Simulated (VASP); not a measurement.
# HoHgBr4: relaxation of cell and atoms with PBE

Crystal: HoHgBr4.

```xyz
6
Lattice="0.0000 4.4480 4.4480 4.4480 0.0000 4.4480 4.4480 4.4480 0.0000" Properties=species:S:1:pos:R:3 pbc="T T T"
Ho    0.0000    0.0000    0.0000
Hg    6.6720    6.6720    6.6720
Br    3.3365    5.5595    5.5595
Br    3.3365    3.3365    3.3365
Br    5.5595    3.3365    5.5595
Br    5.5595    5.5595    3.3365
```

The cell was generated, and may not be a known phase.

```yaml
Program: VASP 6.6.1
Task: relaxation of cell and atoms
Functional: PBE
Potentials_or_basis: VASP PAW PBE potentials, release 64 (Ho, Hg, Br)
Cutoff: 690 eV
k_mesh: 8 × 8 × 8
Occupations: gaussian, width 0.1 eV
Spin: no spin polarisation
Dipole_correction: no
Second_try: crashed
Further_INCAR_settings: ALGO = All; EDIFF = 1e-07; IBRION = 2; EDIFFG = -0.01; NSW = 100; ISIF = 3
```

```
Relaxed volume                        : 30.88 Å³/atom
Relaxed cell                          : a = 6.399 Å, b = 6.399 Å, c = 6.399 Å, α = 60.00°, β = 60.00°, γ = 60.00°
Space group after relaxing (to 0.1 Å) : F-43m (No. 216)
Energy gained by relaxing             : 6.5 meV/atom
Ionic steps                           : 5
Pressure after relaxing               : 0.0 GPa
Largest force after relaxing          : 0.007 eV/Å
Band gap on the k mesh                : zero (an odd number of electrons rules out a gap without spin polarisation)
```

Forces on the atoms (eV/Å):
```
Ho   0.000  0.000  0.000
Hg   0.000  0.000  0.000
Br  -0.004  0.004  0.004
Br  -0.004 -0.004 -0.004
Br   0.004 -0.004  0.004
Br   0.004  0.004 -0.004
```

Step by step:
```
step  energy change (eV)  largest force (eV/Å)  pressure (GPa)  volume (Å³)
   1              0.0000                0.0792            1.39       176.01
   2             -0.0359                0.0310            0.37       182.56
   3             -0.0392                0.0126           -0.03       185.52
   4             -0.0392                0.0149            0.00       185.31
   5             -0.0392                0.0068            0.01       185.29
```

Final structure:
```
Ho Hg Br
1.0
     0.00000    4.52486    4.52486
     4.52486    0.00000    4.52486
     4.52486    4.52486    0.00000
Ho Hg Br
1 1 4
Direct
  0.00000 0.00000 0.00000
  0.75000 0.75000 0.75000
  0.87602 0.37466 0.37466
  0.37466 0.37466 0.37466
  0.37466 0.87602 0.37466
  0.37466 0.37466 0.87602
```

Levels at points of the mesh, in eV from the Fermi level:
| k point | band 30 | band 31 | band 32 | band 33 | band 34 | band 35 |
| --- | --- | --- | --- | --- | --- | --- |
| (0.00, 0.00, 0.00) | -0.03 | 0.28 | 0.28 | 0.28 | 2.48 | 2.48 |
| (0.50, 0.00, 0.00) | -0.06 | -0.05 | 0.17 | 0.17 | 1.71 | 3.01 |
| (0.50, 0.50, 0.00) | -0.04 | -0.04 | 0.07 | 0.07 | 2.19 | 2.74 |

It took 38 min on 4 MPI ranks on Intel(R) Xeon(R) 6975P-C (Granite Rapids), with other jobs on the host, peak memory 0.86 GiB a rank.

Caveat: spin-orbit coupling is left out, which moves the levels of the heavy elements; an odd number of electrons without spin polarisation forces a metal; a magnetic or distorted state may lie lower; the run has no spin polarisation; semilocal functionals describe open f shells poorly, which spoils levels, moments and volumes. Spin polarisation is off, so any magnetic state and its effect on volume and gap are missing.
